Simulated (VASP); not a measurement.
Write the native input for VASP 6.6.1 that does the following.

```
Task                   : relaxation of the atoms
Functional             : PBE
Potentials or basis    : VASP PAW PBE potentials, release 64 (Hg, H)
Cutoff                 : 520 eV
k mesh                 : 4 × 4 × 4
Occupations            : gaussian, width 0.02 eV
Spin                   : no spin polarisation
Dipole correction      : no
Further INCAR settings : ALGO = Normal; EDIFF = 1e-06; IBRION = 2; EDIFFG = -0.01; NSW = 50
```

The structure of HgH3 lies in POSCAR:

```
HgH3
1.0
    7.2378158013      0.0000000000      0.0000000000
    0.0000000000      7.2378158013      0.0000000000
    0.0000000000      0.0000000000      7.2378158013
Hg H
2 6
Direct
    0.5000000000      0.5000000000      0.5000000000
    0.0000000000      0.0000000000      0.0000000000
    0.0524889845      0.5000000000      0.5000000000
    0.9475110155      0.5000000000      0.5000000000
    0.5000000000      0.0524889845      0.5000000000
    0.5000000000      0.9475110155      0.5000000000
    0.5000000000      0.5000000000      0.0524889845
    0.5000000000      0.5000000000      0.9475110155
```

These files were run (other wordings do the same):

INCAR

```
SYSTEM = HgH3
PREC = Accurate
ENCUT = 520
EDIFF = 1E-6
ISMEAR = 0
SIGMA = 0.02
LREAL = .FALSE.
LASPH = .TRUE.
NELM = 80
ALGO = Normal
ISIF = 2
LWAVE = .FALSE.
LCHARG = .FALSE.
GGA = PE
IBRION = 2
NSW = 50
EDIFFG = -0.01
```

KPOINTS

```
Automatic mesh
0
G
  4 4 4
  0 0 0
```

Potentials or basis: VASP PAW PBE potentials, release 64 (Hg, H).

Run with:

```bash
$ cat potpaw_PBE.64/Hg/POTCAR potpaw_PBE.64/H/POTCAR > POTCAR
$ mpirun -np 1 vasp_std > vasp.out
```

It gave:

```yaml
Energy_gained_by_relaxing: 0.4 meV/atom
Ionic_steps: 3
Pressure_after_relaxing: 0.0 GPa
Band_gap_on_the_k_mesh: 4.89 eV
```

Caveat: spin-orbit coupling is left out, which moves the levels of the heavy elements.

It took 2.3 min on 1 thread of Intel Xeon 8481C, with other jobs on the host, peak memory 0.45 GiB.
